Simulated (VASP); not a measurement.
TePt: single point with PBEsol

Crystal: TePt.

```
Te Pt
1.0
     4.22315    0.00000    0.00000
    -2.11157    3.65735    0.00000
     0.33250    0.00000    5.54165
Te Pt
2 2
Direct
  0.33239 0.66478 0.25000
  0.66761 0.33522 0.75000
  0.00000 0.00000 0.00000
  0.00000 0.00000 0.50000
```

This cell differs from its parent crystal: shear of c along a, cell held: +6.0 %, then relaxed in part.

```json
{
 "Program": "VASP 6.6.1",
 "Task": "single point",
 "Functional": "PBEsol",
 "Potentials or basis": "VASP PAW PBE potentials, release 64 (Te, Pt)",
 "Cutoff": "520 eV",
 "k mesh": "12 × 12 × 10",
 "Occupations": "gaussian, width 0.1 eV",
 "Spin": "no spin polarisation"
}
```

```json
{
  "Pressure": "0.1 GPa",
  "Band gap on the k mesh": "zero (band 16 reaches 10.20 eV, above the bottom of band 17 at 9.10 eV)"
}
```

Stress tensor (GPa, compression positive):
```
 0.43  0.00 -0.87
 0.00 -0.03  0.00
-0.87  0.00 -0.17
```

Levels at points of the mesh, in eV from the Fermi level:
```
           k point  band 14  band 15  band 16  band 17  band 18  band 19
(0.00, 0.00, 0.00)    -1.64     0.23     0.60     1.61     1.64     2.19
(0.50, 0.00, 0.00)    -2.08    -1.91    -1.55     1.35     2.54     3.34
(0.00, 0.50, 0.00)    -2.08    -1.92    -1.59     1.37     2.42     3.15
(0.00, 0.00, 0.50)    -2.59     0.70     0.70     1.25     1.25     3.97
(0.50, 0.00, 0.50)    -2.88    -0.51    -0.40     0.41     0.41     2.36
(0.00, 0.50, 0.50)    -2.88    -0.47    -0.47     0.44     0.44     2.63
```

Run time: 10 min on 1 thread of Intel(R) Xeon(R) Platinum 8488C (Sapphire Rapids), on a shared host, peak memory 0.77 GiB.

Caveat: the cell differs from its parent crystal (shear of c along a, cell held: +6.0 %, then relaxed in part); the PAW data sets were made with another functional, which shifts forces and pressure a little; spin-orbit coupling is left out, which moves the levels of the heavy elements.
